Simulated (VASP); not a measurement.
# CaS (Fm-3m) in VASP: notebook

Runs on CaS. Level: LDA. Tasks: single point.

Program: VASP 6.6.1. These are calculated values, not measurements. Logs are shortened: lines on timing, memory, paths and dates and some standing lists are left out, and cuts for length are marked.

## (1) The cell of the first run

Symmetry: Fm-3m, No. 225, cubic system. Conventional cell: a = 5.570 Å, b = 5.570 Å, c = 5.570 Å, α = 90.00°, β = 90.00°, γ = 90.00°. Within 3.7 Å of Ca (site symmetry m-3m) lie 6 S at 2.78 Å. S (site symmetry m-3m) has 6 Ca at 2.78 Å within 3.7 Å.

## (2) Single point, LDA

INCAR

```
PREC = Accurate
ENCUT = 500
EDIFF = 1E-6
ISMEAR = -1
SIGMA = 0.05
LREAL = F
LASPH = T
NELM = 120
ALGO = Normal
ISIF = 2
LWAVE = F
LCHARG = F
NBANDS = 15
GGA_COMPAT = F
```

KPOINTS

```
Automatic mesh
0
Gamma
  8 8 8
```

POSCAR

```
CaS
1.0
    0.0000000000      2.7849633071      2.7849633071
    2.7849633071      0.0000000000      2.7849633071
    2.7849633071      2.7849633071      0.0000000000
Ca S
1 1
Direct
    0.0000000000      0.0000000000      0.0000000000
    0.5000000000      0.5000000000      0.5000000000
```

Potentials or basis: VASP PAW LDA potentials, release 64 (Ca_sv, S).

The run is started by

```console
cat potpaw_LDA.64/Ca_sv/POTCAR potpaw_LDA.64/S/POTCAR > POTCAR
mpirun -np 1 vasp_std > vasp.out
```

OUTCAR:

```text
PREC = Accurate
   ENCUT = 500
   EDIFF = 1E-6
   ISMEAR = -1
   LREAL = F
   LASPH = T
   NELM = 120
   ISIF = 2

 ion  position               nearest neighbor table
   1  0.000  0.000  0.000-   2 2.78   2 2.78   2 2.78   2 2.78   2 2.78   2 2.78
   2  0.500  0.500  0.500-   1 2.78   1 2.78   1 2.78   1 2.78   1 2.78   1 2.78

  LATTYP: Found a face centered cubic cell.
 ALAT       =     5.5699266142

  Lattice vectors:

 A1 = (   0.0000000000,   2.7849633071,   2.7849633071)
 A2 = (   2.7849633071,   0.0000000000,   2.7849633071)
 A3 = (   2.7849633071,   2.7849633071,   0.0000000000)

Analysis of symmetry for initial positions (statically):
=====================================================================
 Subroutine PRICEL returns:
 Original cell was already a primitive cell.

 Routine SETGRP: Setting up the symmetry group for a
 face centered cubic supercell.

 Subroutine GETGRP returns: Found 48 space group operations
 (whereof 48 operations were pure point group operations)
 out of a pool of 48 trial point group operations.

The static configuration has the point symmetry O_h .

Analysis of symmetry for dynamics (positions and initial velocities):
=====================================================================
 Subroutine PRICEL returns:
 Original cell was already a primitive cell.

 Routine SETGRP: Setting up the symmetry group for a
 face centered cubic supercell.

 Subroutine GETGRP returns: Found 48 space group operations
 (whereof 48 operations were pure point group operations)
 out of a pool of 48 trial point group operations.

The dynamic configuration has the point symmetry O_h .

 Subroutine INISYM returns: Found 48 space group operations
 (whereof 48 operations are pure point group operations),
 and found     1 'primitive' translations

----------------------------------------------------------------------------------------

                                     Primitive cell

  volume of cell :      43.2005

  direct lattice vectors                    reciprocal lattice vectors
     0.000000000  2.784963307  2.784963307    -0.179535579  0.179535579  0.179535579
     2.784963307  0.000000000  2.784963307     0.179535579 -0.179535579  0.179535579
     2.784963307  2.784963307  0.000000000     0.179535579  0.179535579 -0.179535579

  length of vectors
     3.938532880  3.938532880  3.938532880     0.310964745  0.310964745  0.310964745

  position of ions in fractional coordinates (direct lattice)
     0.000000000  0.000000000  0.000000000
     0.500000000  0.500000000  0.500000000

  ion indices of the primitive-cell ions
   primitive index   ion index
                 1           1
                 2           2

----------------------------------------------------------------------------------------

 KPOINTS: Automatic mesh

Automatic generation of k-mesh.
 Grid dimensions read from file:
 generate k-points for:    8    8    8

 Generating k-lattice:

  Cartesian coordinates                     Fractional coordinates (reciprocal lattice)
    -0.022441947  0.022441947  0.022441947     0.125000000  0.000000000  0.000000000
     0.022441947 -0.022441947  0.022441947     0.000000000  0.125000000  0.000000000
     0.022441947  0.022441947 -0.022441947     0.000000000  0.000000000  0.125000000

  Length of vectors
     0.038870593  0.038870593  0.038870593

  Shift w.r.t. Gamma in fractional coordinates (k-lattice)
     0.000000000  0.000000000  0.000000000

 Subroutine IBZKPT returns following result:
 ===========================================

 Found     29 irreducible k-points:

 Following reciprocal coordinates:
            Coordinates               Weight
  0.000000  0.000000  0.000000      1.000000
  0.125000  0.000000  0.000000      8.000000
  0.250000  0.000000  0.000000      8.000000
  0.375000  0.000000  0.000000      8.000000
  0.500000  0.000000  0.000000      4.000000
  0.125000  0.125000  0.000000      6.000000
[... 16 lines left out ...]
  0.500000  0.250000  0.125000     48.000000
 -0.375000  0.250000  0.125000     24.000000
 [... further k-points ...]
   k-points           NKPTS =     29   k-points in BZ     NKDIM =     29   number of bands    NBANDS=     15
   number of dos      NEDOS =    301   number of ions     NIONS =      2
   total plane-waves  NPLWV =  27000
   dimension x,y,z NGX =    30 NGY =   30 NGZ =   30
   dimension x,y,z NGXF=    60 NGYF=   60 NGZF=   60
   ions per type =               1   1
   NGX,Y,Z   is equivalent  to a cutoff of  12.66, 12.66, 12.66 a.u.
   NGXF,Y,Z  is equivalent  to a cutoff of  25.33, 25.33, 25.33 a.u.
 SYSTEM =  unknown system
   PREC   = accura    normal or accurate (medium, high low for compatibility)
   ISTART =      0    job   : 0-new  1-cont  2-samecut
   ICHARG =      2    charge: 1-file 2-atom 10-const
   ISPIN  =      1    spin polarized calculation?
   LNONCOLLINEAR =      F non collinear calculations
   LSORBIT =      F    spin-orbit coupling
   LASPH  =      T    aspherical Exc in radial PAW
   ENCUT  =  500.0 eV  36.75 Ry    6.06 a.u.   7.18  7.18  7.18*2*pi/ulx,y,z
   NELM   =    120;   NELMIN=  2; NELMDL= -5     # of ELM steps
   EDIFF  = 0.1E-05   stopping-criterion for ELM
   LREAL  =      F    real-space projection
   EDIFFG = 0.1E-04   stopping-criterion for IOM
   NSW    =      0    number of steps for IOM
   IBRION =     -1    ionic relax: 0-MD 1-quasi-New 2-CG
   NFREE  =      0    steps in history (QN), initial steepest desc. (CG)
   ISIF   =      2    stress and relaxation
   ISYM   =      2    0-nonsym 1-usesym 2-fastsym
   POTIM  = 0.5000    time-step for ionic-motion
   TEBEG  =    0.0;   TEEND  =   0.0 temperature during run
   PSTRESS=    0.0 pullay stress
   NELECT =      16.0000    total number of electrons
   NUPDOWN=      -1.0000    fix difference up-down
   EMIN   =  10.00;   EMAX   =-10.00  energy-range for DOS
   EFERMI =   0.00;   METHOD = LEGACY
   ISMEAR =    -1;   SIGMA  =   0.05  broadening in eV -4-tet -1-fermi 0-gaus
   EFERMI_NEDOS =   21; number of points for ismear=-14 and -15
   IALGO  =     38    algorithm
   IMIX   =      4    mixing-type and parameters
     AMIX     =   0.40;   BMIX     =  1.00
     AMIX_MAG =   1.60;   BMIX_MAG =  1.00
  volume/ion in A,a.u.               =      21.60       145.77
  Fermi-wavevector in a.u.,A,eV,Ry     =   1.175670  2.221694 18.805964  1.382199
  Thomas-Fermi vector in A             =   2.312047
   LORBIT       =      0    0 simple, 1 ext, 2 COOP (PROOUT), +10 PAW based schemes
   GGA     = CA    functional components
   LHFCALC =     F    Hartree Fock is set to
   AEXX    =    0.0000 exact exchange contribution
   IVDW    =     0    specifies the selected vdW correction
   LEPSILON=     F    determine dielectric tensor
   LRPA    =     F    only Hartree local field effects (RPA)
 non-spin polarized calculation
  energy-cutoff  :      500.00
  volume of cell :       43.20
 maximum number of plane-waves:      1121
 NGX is ok and might be reduce to    30
   NGX = 15   NGY = 15   NGZ = 15

 number of electron      15.9999997 magnetization

 Free energy of the ion-electron system (eV)
  ---------------------------------------------------
  ext. energy  EPLUGINS =         0.00000000
  ---------------------------------------------------
  free energy    TOTEN  =       -11.43352703 eV

  energy without entropy =      -11.43352703  energy(sigma->0) =      -11.43352703

 E-fermi :   4.0402     XC(G=0):  -9.9847

 val. band max:        3.0579764313   @ k =   0.0000   0.0000   0.0000
 cond. band min:       5.0286947431   @ k =   0.5000   0.5000   0.0000
 fundamental gap:      1.9707183117
 Fermi energy:         4.0401930318

 k-point     1 :       0.0000    0.0000    0.0000
  band No.  band energies     occupation
      1     -35.4660      2.00000
      2     -16.7523      2.00000
      3     -16.7523      2.00000
      4     -16.7523      2.00000
      5      -8.4648      2.00000
      6       3.0580      2.00000
      7       3.0580      2.00000
      8       3.0580      2.00000
      9       6.9931      0.00000
     10       6.9931      0.00000
     11       6.9931      0.00000
     12       7.3719      0.00000
     13       7.6959      0.00000
     14       7.6959      0.00000
     15      13.8377      0.00000

 k-point     2 :       0.1250    0.0000    0.0000
  band No.  band energies     occupation
      1     -35.4634      2.00000
      2     -16.7892      2.00000
      3     -16.7550      2.00000
      4     -16.7550      2.00000
      5      -8.3332      2.00000
      6       2.3243      2.00000
      7       2.7867      2.00000
      8       2.7867      2.00000
      9       7.0353      0.00000
     10       7.2468      0.00000
     11       7.2468      0.00000
     12       8.1569      0.00000
     13       8.1647      0.00000
     14       8.1647      0.00000
     15      14.1251      0.00000

 k-point     3 :       0.2500    0.0000    0.0000
  band No.  band energies     occupation
      1     -35.4571      2.00000
      2     -16.8757      2.00000
      3     -16.7613      2.00000
      4     -16.7613      2.00000
      5      -7.9986      2.00000
      6       1.0434      2.00000
      7       2.2697      2.00000
      8       2.2697      2.00000
      9       7.1857      0.00000
     10       7.8867      0.00000
     11       7.8867      0.00000
     12       9.3101      0.00000
     13       9.3101      0.00000
     14       9.5484      0.00000
     15      13.6737      0.00000
[... 343 lines left out ...]
 k-point    23 :       0.5000    0.2500    0.1250
  band No.  band energies     occupation
      1     -35.4475      2.00000
      2     -16.9302      2.00000
      3     -16.8177      2.00000
      4     -16.7823      2.00000
      5      -7.6246      2.00000
      6       0.2982      2.00000
      7       1.5877      2.00000
      8       1.8287      2.00000
      9       7.1969      0.00000
     10       8.9493      0.00000
     11       9.2287      0.00000
     12       9.3849      0.00000
     13      10.0863      0.00000
     14      11.7468      0.00000
     15      12.0975      0.00000

 k-point    24 :      -0.3750    0.2500    0.1250
  band No.  band energies     occupation
      1     -35.4454      2.00000
      2     -16.9479      2.00000
      3     -16.8222      2.00000
      4     -16.7889      2.00000
      5      -7.5297      2.00000
      6       0.1537      2.00000
      7       1.3835      2.00000
      8       1.7285      2.00000
      9       7.9419      0.00000
     10       8.2804      0.00000
     11       9.5474      0.00000
     12       9.9587      0.00000
     13      10.2428      0.00000
     14      11.2184      0.00000
     15      12.6976      0.00000

 [... further k-points ...]

------------------------ aborting loop because EDIFF is reached ----------------------------------------

  FORCE on cell =-STRESS in cart. coord.  units (eV):
  Direction    XX          YY          ZZ          XY          YZ          ZX
  --------------------------------------------------------------------------------------
  -------------------------------------------------------------------------------------
  Total        0.0108032      0.0108032      0.0108032      0.0000000     -0.0000000     -0.0000000
  in kB        0.4006601      0.4006601      0.4006601      0.0000000     -0.0000000     -0.0000000
  external PRESSURE =       0.4006601 kB  Pullay stress =       0.0000000 kB

 VOLUME and BASIS-vectors are now :
 -----------------------------------------------------------------------------
  energy-cutoff  :      500.00
  volume of cell :       43.20
      direct lattice vectors                 reciprocal lattice vectors
     0.000000000  2.784963307  2.784963307    -0.179535579  0.179535579  0.179535579
     2.784963307  0.000000000  2.784963307     0.179535579 -0.179535579  0.179535579
     2.784963307  2.784963307  0.000000000     0.179535579  0.179535579 -0.179535579

 POSITION                                       TOTAL-FORCE (eV/Angst)
 -----------------------------------------------------------------------------------
      0.00000      0.00000      0.00000        -0.000000     -0.000000     -0.000000
      2.78496      2.78496      2.78496         0.000000      0.000000      0.000000
 -----------------------------------------------------------------------------------
    total drift:                               -0.000000      0.000000      0.000000

  FREE ENERGIE OF THE ION-ELECTRON SYSTEM (eV)
  ---------------------------------------------------
  free  energy   TOTEN  =       -11.4335270297 eV

  energy  without entropy=      -11.4335270296  energy(sigma->0) =      -11.43352703
```

Run time: 25 s. Hardware: 1 thread of Intel Xeon 8259CL, shared host; peak memory 0.15 GiB.

Results:

* Free energy: -11.4335 eV
* Pressure: 0.0 GPa
* Band gap on the k mesh: 1.97 eV (least direct gap 2.84 eV)

Levels at points of the mesh, in eV from the valence-band top:
| k point | band 6 | band 7 | band 8 | band 9 | band 10 | band 11 |
| --- | --- | --- | --- | --- | --- | --- |
| (0.00, 0.00, 0.00) | 0.00 | 0.00 | 0.00 | 3.94 | 3.94 | 3.94 |
| (0.50, 0.00, 0.00) | -3.42 | -1.34 | -1.34 | 5.15 | 6.10 | 6.22 |
| (0.50, 0.50, 0.00) | -2.45 | -0.87 | -0.87 | 1.97 | 5.58 | 6.11 |

A k mesh can miss the band edges.

## (3) Single point, LDA

This run uses another cell than the first one, of 22.52 Å³/atom.

INCAR

```
PREC = Accurate
ENCUT = 500
EDIFF = 1E-6
ISMEAR = -1
SIGMA = 0.05
LREAL = False
LASPH = True
NELM = 120
ALGO = Normal
ISIF = 2
LWAVE = False
LCHARG = False
GGA = CA
NBANDS = 15
GGA_COMPAT = False
```

KPOINTS is that of step 2.

POSCAR

```
CaS
1.0
    0.0000000000      2.8239188882      2.8239188882
    2.8239188882      0.0000000000      2.8239188882
    2.8239188882      2.8239188882      0.0000000000
Ca S
1 1
Direct
    0.0000000000      0.0000000000      0.0000000000
    0.5000000000      0.5000000000      0.5000000000
```

Potentials or basis: VASP PAW LDA potentials, release 64 (Ca_sv, S).

The run is started by

```console
cat potpaw_LDA.64/Ca_sv/POTCAR potpaw_LDA.64/S/POTCAR > POTCAR
mpirun -np 1 vasp_std > vasp.out
```

Run time: 25 s. Hardware: 1 thread of Intel Xeon 8259CL, shared host; peak memory 0.16 GiB.

The run converged. Its results:

```
Free energy            : -11.4193 eV
Pressure               : -2.6 GPa
Band gap on the k mesh : 2.08 eV (least direct gap 2.92 eV)
```

Levels at points of the mesh, in eV from the valence-band top:
| k point | band 5 | band 6 | band 7 | band 8 | band 9 | band 10 | band 11 | band 12 |
| --- | --- | --- | --- | --- | --- | --- | --- | --- |
| (0.00, 0.00, 0.00) | -11.38 | 0.00 | 0.00 | 0.00 | 3.96 | 3.96 | 3.96 | 4.04 |
| (0.50, 0.00, 0.00) | -10.48 | -3.27 | -1.25 | -1.25 | 5.07 | 5.97 | 6.09 | 6.09 |
| (0.50, 0.50, 0.00) | -10.71 | -2.37 | -0.84 | -0.84 | 2.08 | 5.51 | 5.89 | 6.72 |

A k mesh can miss the band edges.
